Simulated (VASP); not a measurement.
The system is Na2Au.

```
CELL_PARAMETERS angstrom
-3.70850 3.70850 2.76100
3.70850 -3.70850 2.76100
3.70850 3.70850 -2.76100
ATOMIC_POSITIONS crystal
Na 0.65800 0.15800 0.81600
Na 0.15800 0.34200 0.50000
Na 0.34200 0.84200 0.18400
Na 0.84200 0.65800 0.50000
Au 0.25000 0.25000 0.00000
Au 0.75000 0.75000 0.00000
```

- Program: VASP 6.6.1
- Task: relaxation of cell and atoms
- Functional: PBEsol
- Potentials or basis: VASP PAW PBE potentials, release 64 (Na_pv, Au)
- Cutoff: 600 eV
- k mesh: 6 × 6 × 6
- Occupations: fermi-dirac, width 0.15 eV
- Spin: no spin polarisation

At the start: pressure -1.1 GPa; volume 25.31 Å³/atom.

Question: Where does the relaxation end?

Answer: Over 10 steps the energy falls by 15.9 meV/atom and the volume is 24.70 Å³/atom (-2.4 %); space group I4/mcm (No. 140, to 0.1 Å) before and after.

Step by step:
```tsv
step	energy change (eV)	largest force (eV/Å)	pressure (GPa)	volume (Å³)
1	0.0000	0.2925	-1.06	151.89
2	-0.0320	0.2501	-0.37	148.23
3	-0.0441	0.2069	0.40	144.82
4	-0.0603	0.1714	0.30	145.06
5	-0.0800	0.0860	0.07	145.67
6	-0.0891	0.0546	0.14	146.20
7	-0.0941	0.0155	0.21	146.88
8	-0.0942	0.0094	0.18	146.99
9	-0.0950	0.0059	-0.11	148.62
10	-0.0952	0.0070	-0.04	148.21
```

Final structure:
```
Na Au
1.0
    -3.66887    3.66887    2.75261
     3.66887   -3.66887    2.75261
     3.66887    3.66887   -2.75261
Na Au
4 2
Cartesian
  1.2584 4.9272 0.0000
  2.4105 1.2584 0.0000
  2.4105 -1.2584 2.7526
  1.2584 2.4105 2.7526
  0.0000 0.0000 1.3763
  0.0000 0.0000 4.1289
```

Caveat: the PAW data sets were made with another functional, which shifts forces and pressure a little.

Cost: the PBEsol cell relaxation behind this (6 atoms in its input) needed 8 min of wall time on one MPI rank of Intel Xeon 6975P-C (Granite Rapids). Launch command: `mpirun -np 1 vasp_std > vasp.out`. The host was shared, so the time is rough.
